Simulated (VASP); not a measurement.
Set up this calculation in VASP 6.6.1, as the native input.

- Task: single point
- Functional: PBEsol
- Potentials or basis: VASP PAW PBE potentials, release 64 (Ca_sv)
- Cutoff: 500 eV
- k mesh: 11 × 11 × 11
- Occupations: methfessel-paxton, width 0.1 eV
- Spin: no spin polarisation
- Dipole correction: no
- Further INCAR settings: ALGO = Normal; EDIFF = 1e-06; NBANDS = 11

The structure of Ca lies in POSCAR:

```
Ca
1.0
   -2.2101333333      2.2101333333      2.3009495982
    2.2101333333     -2.2101333333      2.3009495982
    2.2101333333      2.2101333333     -2.3009495982
Ca
1
Direct
    0.0000000000      0.0000000000      0.0000000000
```

These files were run (other wordings do the same):

INCAR

```
SYSTEM = Ca
PREC     = Accurate       ! precision mode
ENCUT    = 500            ! plane-wave cutoff, eV
EDIFF    = 1E-6           ! SCF threshold, eV
ISMEAR   = 1              ! smearing method
SIGMA    = 0.1            ! smearing width, eV
LREAL    = .False.        ! projectors in reciprocal space
LASPH    = .True.         ! aspherical terms in the spheres
NELM     = 120            ! most SCF steps
ALGO     = Normal         ! electronic algorithm
ISIF     = 2              ! what is computed and relaxed
LWAVE    = .False.        ! write WAVECAR
LCHARG   = .False.        ! write CHGCAR
GGA      = PS             ! functional
NBANDS   = 11             ! bands
GGA_COMPAT= .False.
```

KPOINTS

```
Automatic mesh
0
Gamma
  11 11 11
  0 0 0
```

Potentials or basis: VASP PAW PBE potentials, release 64 (Ca_sv).

Run with:

```bash
$ cat potpaw_PBE.64/Ca_sv/POTCAR > POTCAR
$ mpirun -np 1 vasp_std > vasp.out
```

Results of the run:

| Quantity | Value |
| --- | --- |
| Pressure | -1.5 GPa |
| Band gap on the k mesh | zero (bands 5 and 6 overlap by 0.33 eV) |

Caveat: the PAW data sets were made with another functional, which shifts forces and pressure a little.

Wall time 62 s on 1 thread of Intel(R) Xeon(R) Processor (Emerald Rapids), on a shared host, peak memory 0.19 GiB.
